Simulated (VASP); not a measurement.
# InBiSe4 (P-1) in VASP: single point with PBE

Aim: the single point of InBiSe4 with PBE.

All numbers are computed with VASP 6.6.1; they aren't measurements. Logs are shortened: lines on timing, memory, paths and dates and some standing lists are left out, and cuts for length are marked.

**1. The cell of the first run**

The typed cell holds 6 atoms: a = 4.855 Å, b = 6.386 Å, c = 6.227 Å, α = 100.85°, β = 96.06°, γ = 89.72°.

The cell was generated, and may not be a known phase.

**2. Single point, PBE**

File INCAR:

```
PREC     = Accurate       # precision mode
ENCUT    = 500            # plane-wave cutoff, eV
EDIFF    = 1E-6           # SCF threshold, eV
ISMEAR   = 0              # smearing method
SIGMA    = 0.15           # smearing width, eV
LREAL    = False          # projectors in reciprocal space
LASPH    = True           # aspherical terms in the spheres
NELM     = 120            # most SCF steps
ALGO     = Normal         # electronic algorithm
ISIF     = 2              # what is computed and relaxed
LWAVE    = False          # write WAVECAR
LCHARG   = False          # write CHGCAR
GGA      = PE             # functional
NBANDS   = 35             # bands
GGA_COMPAT= False
```

File KPOINTS:

```
regular mesh
0
Gamma
  3 2 2
```

File POSCAR:

```
InBiSe4
1.0
    4.8003597888      0.6715186870      0.2762540228
   -0.8461964160      6.3279942909     -0.1343565149
   -0.8496103489     -1.1683923578      6.0572777762
In Bi Se
1 1 4
Direct
    0.0000000000      0.5000000000      0.0000000000
    0.0000000000      0.5000000000      0.5000000000
    0.0000000000      0.0000000000      0.5000000000
    0.5317483185      0.7051746043      0.7678551211
    0.4682516815      0.2948253957      0.2321448789
    0.5000000000      0.0000000000      0.5000000000
```

Potentials or basis: VASP PAW PBE potentials, release 64 (In_d, Bi_d, Se).

On the command line:

```console
cat potpaw_PBE.64/In_d/POTCAR potpaw_PBE.64/Bi_d/POTCAR potpaw_PBE.64/Se/POTCAR > POTCAR
mpirun -np 1 vasp_std > vasp.out
```

OUTCAR:

```text
PREC = Accurate
   ENCUT = 500
   EDIFF = 1E-6
   ISMEAR = 0
   LREAL = False
   LASPH = True
   NELM = 120
   ISIF = 2
   GGA = PE

 ion  position               nearest neighbor table
   1  0.000  0.500  0.000-   4 2.99   5 2.99   2 3.11   2 3.11
   2  0.000  0.500  0.500-   4 3.08   5 3.08   5 3.10   4 3.10   1 3.11   1 3.11   3 3.19   3 3.19

   3  0.000  0.000  0.500-   6 2.43   6 2.43   2 3.19   2 3.19
   4  0.532  0.705  0.768-   6 2.73   1 2.99   2 3.08   2 3.10
   5  0.468  0.295  0.232-   6 2.73   1 2.99   2 3.08   2 3.10
   6  0.500  0.000  0.500-   3 2.43   3 2.43   5 2.73   4 2.73

  LATTYP: Found a triclinic cell.
 ALAT       =     9.7227650201
 B/A-ratio  =     0.6567817910
 C/A-ratio  =     0.4993401893
 COS(alpha) =     0.0048448503
 COS(beta)  =     0.0707547816
 COS(gamma) =     0.7773944400

  Lattice vectors:

 A1 = (   0.0034139329,   7.4963866487,  -6.1916342911)
 A2 = (  -0.8461964160,   6.3279942909,  -0.1343565149)
 A3 = (   4.8003597888,   0.6715186870,   0.2762540228)

Analysis of symmetry for initial positions (statically):
=====================================================================
 Subroutine PRICEL returns:
 Original cell was already a primitive cell.

 Routine SETGRP: Setting up the symmetry group for a
 triclinic supercell.

 Subroutine GETGRP returns: Found  2 space group operations
 (whereof  2 operations were pure point group operations)
 out of a pool of  2 trial point group operations.

The static configuration has the point symmetry S_2 .

Analysis of symmetry for dynamics (positions and initial velocities):
=====================================================================
 Subroutine PRICEL returns:
 Original cell was already a primitive cell.

 Routine SETGRP: Setting up the symmetry group for a
 triclinic supercell.

 Subroutine GETGRP returns: Found  2 space group operations
 (whereof  2 operations were pure point group operations)
 out of a pool of  2 trial point group operations.

The dynamic configuration has the point symmetry S_2 .

 Subroutine INISYM returns: Found  2 space group operations
 (whereof  2 operations are pure point group operations),
 and found     1 'primitive' translations

----------------------------------------------------------------------------------------

[... 82 lines left out ...]
   NELM   =    120;   NELMIN=  2; NELMDL= -5     # of ELM steps
   EDIFF  = 0.1E-05   stopping-criterion for ELM
   LREAL  =      F    real-space projection
   EDIFFG = 0.1E-04   stopping-criterion for IOM
   NSW    =      0    number of steps for IOM
   IBRION =     -1    ionic relax: 0-MD 1-quasi-New 2-CG
   NFREE  =      0    steps in history (QN), initial steepest desc. (CG)
   ISIF   =      2    stress and relaxation
   ISYM   =      2    0-nonsym 1-usesym 2-fastsym
   POTIM  = 0.5000    time-step for ionic-motion
   TEBEG  =    0.0;   TEEND  =   0.0 temperature during run
   PSTRESS=    0.0 pullay stress
   NELECT =      52.0000    total number of electrons
   NUPDOWN=      -1.0000    fix difference up-down
   EMIN   =  10.00;   EMAX   =-10.00  energy-range for DOS
   EFERMI =   0.00;   METHOD = LEGACY
   ISMEAR =     0;   SIGMA  =   0.15  broadening in eV -4-tet -1-fermi 0-gaus
   EFERMI_NEDOS =   21; number of points for ismear=-14 and -15
   IALGO  =     38    algorithm
   IMIX   =      4    mixing-type and parameters
     AMIX     =   0.40;   BMIX     =  1.00
     AMIX_MAG =   1.60;   BMIX_MAG =  1.00
  volume/ion in A,a.u.               =      31.42       212.04
  Fermi-wavevector in a.u.,A,eV,Ry     =   1.065666  2.013816 15.451367  1.135643
  Thomas-Fermi vector in A             =   2.201225
   LORBIT       =      0    0 simple, 1 ext, 2 COOP (PROOUT), +10 PAW based schemes
   GGA     = PE    functional components
   LHFCALC =     F    Hartree Fock is set to
   AEXX    =    0.0000 exact exchange contribution
   IVDW    =     0    specifies the selected vdW correction
   LEPSILON=     F    determine dielectric tensor
   LRPA    =     F    only Hartree local field effects (RPA)
 non-spin polarized calculation
 Gauss-broadening in eV      SIGMA  =   0.15
  energy-cutoff  :      500.00
  volume of cell :      188.52
 maximum number of plane-waves:      4791
 NGX is ok and might be reduce to    36

 number of electron      52.0000007 magnetization

 Free energy of the ion-electron system (eV)
  ---------------------------------------------------
  ext. energy  EPLUGINS =         0.00000000
  ---------------------------------------------------
  free energy    TOTEN  =       -20.40257663 eV

  energy without entropy =      -20.38597124  energy(sigma->0) =      -20.39427394

 E-fermi :   3.1474     XC(G=0):  -8.6273

 val. band max:        3.0775511018   @ k =   0.0000   0.5000  -0.0000
 cond. band min:       3.1904198720   @ k =   0.0000   0.0000   0.0000
 fundamental gap:      0.1128687702
 Fermi energy:         3.1473857530

 k-point     1 :       0.0000    0.0000    0.0000
  band No.  band energies     occupation
      1     -19.9458      2.00000
      2     -19.9228      2.00000
      3     -19.9153      2.00000
      4     -19.9083      2.00000
      5     -19.9077      2.00000
      6     -12.1575      2.00000
[... 293 lines left out ...]
     34       8.0476      0.00000
     35       9.3762      0.00000

------------------------ aborting loop because EDIFF is reached ----------------------------------------

  FORCE on cell =-STRESS in cart. coord.  units (eV):
  Direction    XX          YY          ZZ          XY          YZ          ZX
  --------------------------------------------------------------------------------------
  -------------------------------------------------------------------------------------
  Total        0.1664673      0.1667842      0.1619525     -0.2503515     -0.0954159      0.2012870
  in kB        1.4147339      1.4174268      1.3763644     -2.1276293     -0.8108987      1.7106514
  external PRESSURE =       1.4028417 kB  Pullay stress =       0.0000000 kB

 VOLUME and BASIS-vectors are now :
 -----------------------------------------------------------------------------
  energy-cutoff  :      500.00
  volume of cell :      188.52
      direct lattice vectors                 reciprocal lattice vectors
     4.800359789  0.671518687  0.276254023     0.202486664  0.027793910  0.033762519
    -0.846196416  6.327994291 -0.134356515    -0.023288104  0.155481223  0.026724424
    -0.849610349 -1.168392358  6.057277776    -0.009751355  0.002181134  0.164143631

 POSITION                                       TOTAL-FORCE (eV/Angst)
 -----------------------------------------------------------------------------------
     -0.42310      3.16400     -0.06718         0.000000     -0.000000      0.000000
     -0.84790      2.57980      2.96146        -0.000000      0.000000      0.000000
     -0.42481     -0.58420      3.02864        -0.000000      0.000000      0.000000
      1.30349      3.92226      4.70326         0.000133     -0.007201      0.015095
      1.80106      1.90886      1.49591        -0.000133      0.007201     -0.015095
      1.97537     -0.24844      3.16677         0.000000      0.000000     -0.000000
 -----------------------------------------------------------------------------------
    total drift:                               -0.000000      0.000000      0.000000

  FREE ENERGIE OF THE ION-ELECTRON SYSTEM (eV)
  ---------------------------------------------------
  free  energy   TOTEN  =       -20.4025766318 eV

  energy  without entropy=      -20.3859712387  energy(sigma->0) =      -20.39427394
```

OSZICAR:

```text
N       E                     dE             d eps       ncg     rms          rms(c)
DAV:   1     0.478965205295E+03    0.47897E+03   -0.22939E+04   568   0.143E+03
DAV:   2     0.432690517825E+02   -0.43570E+03   -0.41785E+03   598   0.363E+02
DAV:   3    -0.178913125749E+02   -0.61160E+02   -0.59640E+02   715   0.149E+02
DAV:   4    -0.209672467630E+02   -0.30759E+01   -0.30485E+01   648   0.358E+01
DAV:   5    -0.210716693332E+02   -0.10442E+00   -0.10437E+00   818   0.691E+00    0.714E+00
DAV:   6    -0.204066977650E+02    0.66497E+00   -0.11185E+00   754   0.817E+00    0.425E+00
DAV:   7    -0.204031822737E+02    0.35155E-02   -0.39494E-01   688   0.289E+00    0.206E+00
DAV:   8    -0.204019557683E+02    0.12265E-02   -0.32218E-02   701   0.115E+00    0.449E-01
DAV:   9    -0.204022187008E+02   -0.26293E-03   -0.52595E-03   661   0.497E-01    0.150E-01
DAV:  10    -0.204024657151E+02   -0.24701E-03   -0.93116E-04   666   0.168E-01    0.849E-02
DAV:  11    -0.204025661104E+02   -0.10040E-03   -0.17745E-04   652   0.727E-02    0.219E-02
DAV:  12    -0.204025728047E+02   -0.66943E-05   -0.35310E-05   730   0.342E-02    0.111E-02
DAV:  13    -0.204025760171E+02   -0.32124E-05   -0.94211E-06   591   0.173E-02    0.499E-03
DAV:  14    -0.204025766318E+02   -0.61474E-06   -0.68193E-07   397   0.495E-03
   1 F= -.20402577E+02 E0= -.20394274E+02  d E =-.166054E-01
```

Wall time 91 s (1 thread of Intel Xeon (Emerald Rapids), shared host); peak memory 0.28 GiB.

Results:

```yaml
Free_energy: -20.4026 eV
Pressure: 0.1 GPa
Largest_force: 0.017 eV/Å
Band_gap_on_the_k_mesh: zero (bands 26 and 27 overlap by 0.85 eV)
```

Forces in eV/Å, atoms in the order of the input:
```
In   0.000  0.000  0.000
Bi   0.000  0.000  0.000
Se   0.000  0.000  0.000
Se   0.000 -0.007  0.015
Se   0.000  0.007 -0.015
Se   0.000  0.000  0.000
```

Caveat: the k points lie up to 0.52 Å⁻¹ apart, too coarse for converged energies and pressures of a metal; spin-orbit coupling is left out, which moves the levels of the heavy elements.

The gap in the log of VASP goes by the Fermi energy; the results here count the filled bands.